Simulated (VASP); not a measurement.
Write the native input for VASP 6.6.1 that does the following.

* Task: single point
* Functional: LDA
* Potentials or basis: VASP PAW LDA potentials, release 64 (Sr_sv, Mg)
* Cutoff: 520 eV
* k mesh: 4 × 4 × 4
* Occupations: fermi-dirac, width 0.15 eV
* Spin: no spin polarisation
* Dipole correction: no
* Further INCAR settings: ALGO = Normal; EDIFF = 1e-06; NBANDS = 13

The structure of SrMg lies in POSCAR:

```
SrMg
1.0
    0.0000000000      3.4995140000      3.4995140000
    3.4995140000      0.0000000000      3.4995140000
    3.4995140000      3.4995140000      0.0000000000
Sr Mg
1 1
Direct
    0.5200000000      0.5000000000      0.5000000000
    0.0000000000      0.0000000000      0.0000000000
```

The input as run:

INCAR

```
SYSTEM = SrMg
  ALGO = Normal
  EDIFF = 1E-6
  ENCUT = 520
  GGA = CA
  ISIF = 2
  ISMEAR = -1
  LASPH = .True.
  LCHARG = .False.
  LREAL = .False.
  LWAVE = .False.
  NBANDS = 13
  NELM = 60
  PREC = Accurate
  SIGMA = 0.15
```

KPOINTS

```
k-points
0
Gamma
  4 4 4
  0 0 0
```

Potentials or basis: VASP PAW LDA potentials, release 64 (Sr_sv, Mg).

Command:

```bash
$ cat potpaw_LDA.64/Sr_sv/POTCAR potpaw_LDA.64/Mg/POTCAR > POTCAR
$ mpirun -np 1 vasp_std > vasp.out
```

It gave:

```
Pressure               : -1.2 GPa
Largest force          : 0.170 eV/Å
Band gap on the k mesh : zero (band 6 reaches 2.98 eV, above the bottom of band 7 at 0.85 eV)
```

Caveat: the k points lie up to 0.39 Å⁻¹ apart.

Run time: 12 s on 1 thread of AMD EPYC 9R45 96-Core Processor (Zen 5), with other jobs on the host, peak memory 0.16 GiB.
